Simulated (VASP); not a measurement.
Wanted: the native input for a VASP 6.6.1 run.

```yaml
Task: single point
Functional: PBE
Potentials_or_basis: VASP PAW PBE potentials, release 64 (Ta_pv, Mo_sv, C)
Cutoff: 600 eV
k_mesh: 3 × 3 × 5
Occupations: gaussian, width 0.2 eV
Spin: no spin polarisation
Dipole_correction: no
Further_INCAR_settings: ALGO = Normal; EDIFF = 1e-06; NBANDS = 34
```

The structure of TaMo2C3 lies in POSCAR:

```
TaMo2C3
1.0
    5.3439186598      0.0000000000      0.0000000000
   -2.6719593299      4.6279693151      0.0000000000
    0.0000000000      0.0000000000      2.8713821495
Ta Mo C
1 2 3
Direct
    0.0000000000      0.0000000000      0.0000000000
    0.3333333333      0.6666666667      0.0000000000
    0.6666666667      0.3333333333      0.0000000000
    0.5000000000      0.0000000000      0.5000000000
    0.5000000000      0.5000000000      0.5000000000
    0.0000000000      0.5000000000      0.5000000000
```

The cell was generated, and may not be a known phase.

One way to write it, as run:

INCAR

```
SYSTEM = TaMo2C3
PREC = Accurate ; ENCUT = 600
EDIFF = 1E-6 ; ISMEAR = 0
SIGMA = 0.2 ; LREAL = .False.
LASPH = .True. ; NELM = 120
ALGO = Normal ; ISIF = 2
LWAVE = .False. ; LCHARG = .False.
GGA = PE ; NBANDS = 34
GGA_COMPAT = .False.
```

KPOINTS

```
regular mesh
0
Gamma
  3 3 5
  0 0 0
```

Potentials or basis: VASP PAW PBE potentials, release 64 (Ta_pv, Mo_sv, C).

Launch:

```sh
$ cat potpaw_PBE.64/Ta_pv/POTCAR potpaw_PBE.64/Mo_sv/POTCAR potpaw_PBE.64/C/POTCAR > POTCAR
$ mpirun -np 1 vasp_std > vasp.out
```

It gave:

- Pressure: -0.1 GPa
- Band gap on the k mesh: zero (an odd number of electrons rules out a gap without spin polarisation)

Caveat: the k points lie up to 0.45 Å⁻¹ apart, too coarse for converged energies and pressures of a metal; spin-orbit coupling is left out, which moves the levels of the heavy elements; an odd number of electrons without spin polarisation forces a metal; a magnetic or distorted state may lie lower.

Run time: 37 s on 1 thread of Intel Xeon 8481C, on a shared host, peak memory 0.23 GiB.
